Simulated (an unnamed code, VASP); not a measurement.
## MgI2: VASP beside the unnamed code

File INCAR:

```
SYSTEM = MgI2
PREC = Accurate
ENCUT = 520
EDIFF = 1E-6
ISMEAR = 0
SIGMA = 0.05
LREAL = .FALSE.
LASPH = .TRUE.
NELM = 60
ALGO = Normal
ISIF = 2
LWAVE = .FALSE.
LCHARG = .FALSE.
LDIPOL = .TRUE.
IDIPOL = 3
DIPOL = 0.5 0.5 0.404
GGA = PE
IVDW = 12
NBANDS = 25
```

KPOINTS

```
regular mesh
0
G
  9 9 1
  0 0 0
```

Contents of POSCAR:

```
MgI2
1.0
    4.1311066128      0.0000000000      0.0000000000
   -2.0655533064      3.5776432724      0.0000000000
    0.0000000000      0.0000000000     24.2265084657
I Mg
4 2
Direct
    0.3333333333      0.6666666667      0.1857469477
    0.6666666667      0.3333333333      0.3245723272
    0.7777777778      0.7777777778      0.4826636182
    1.1111111111      0.4444444444      0.6214889978
    0.0000000000      0.0000000000      0.2551596374
    0.4444444444      0.1111111111      0.5520763080
```

Input for the unnamed code:

```yaml
crystal:
  lattice:
    - [4.1311065861, 0.0, 0.0]
    - [-2.0655532931, 3.5776432493, 0.0]
    - [0.0, 0.0, 24.2265089959]
  atoms:
    - { symbol: I, position: [0.3333333333, 0.6666666667, 0.1857469436] }
    - { symbol: Mg, position: [0.0, 0.0, 0.2551596373] }
    - { symbol: I, position: [0.6666666667, 0.3333333333, 0.324572331] }
    - { symbol: I, position: [0.7777777778, 0.7777777778, 0.4826636186] }
    - { symbol: Mg, position: [0.4444444444, 0.1111111111, 0.5520763123] }
    - { symbol: I, position: [1.1111111111, 0.4444444444, 0.621489006] }
basis:
  ecutwfc: 420
kpoints:
  mp_grid: { grid: [9, 9, 1] }
hamiltonian:
  xc: pbe
  dispersion: d3bj
scf:
  occupations: { method: gaussian, width: 0.05 }
output:
  forces: true
  eigenvalues: true
efield:
  axis: 3
  dipole_correction: true
  ramp_width: 0.04
```

Alike in both runs: task single point; functional PBE; dispersion D3(BJ); k mesh 9 × 9 × 1; occupations gaussian, width 0.05 eV; no spin polarisation.

|  | VASP | unnamed code |
| --- | --- | --- |
| version | VASP 6.6.1 | unnamed code |
| potentials or method | VASP PAW PBE potentials, release 64 (I, Mg) | scalar-relativistic, plane waves, PAW |
| plane-wave cutoff (eV) | 520 | 420 |
| valence electrons in the cell | 32 | 88 |

```csv
,VASP,unnamed code,unnamed code less VASP
gap on the k mesh at the Fermi level (eV),3.54,3.56,+0.017
least direct gap on the mesh (eV),3.92,3.93,+0.014
rms of the force components (eV/Å),0.011,0.011,0.0000
```

VASP's potentials hold 32 valence electrons a cell and the unnamed code's 88, so a difference there can come from the potentials and not from the codes.

Neither program's run includes spin-orbit coupling.

Cost of the runs:

|  | VASP | unnamed code |
| --- | --- | --- |
| wall time | not given | 18 s |
| run on | 1 core | 4 threads |
| processor | Intel Xeon Platinum 8375C (Ice Lake) | Arm Neoverse V2 |
| launch command | `mpirun -np 1 vasp_std > vasp.out` | `dft run input.yaml --threads 4 --pin off --max-ram 12288MiB --backend cpu --events-out ev --progress --plain --runs-dir out` |

Each time is that of a single run on a host shared with other jobs, which can slow it. A time includes anything else that the run computed. The unnamed code was a development build. These times show the scale of the cost.
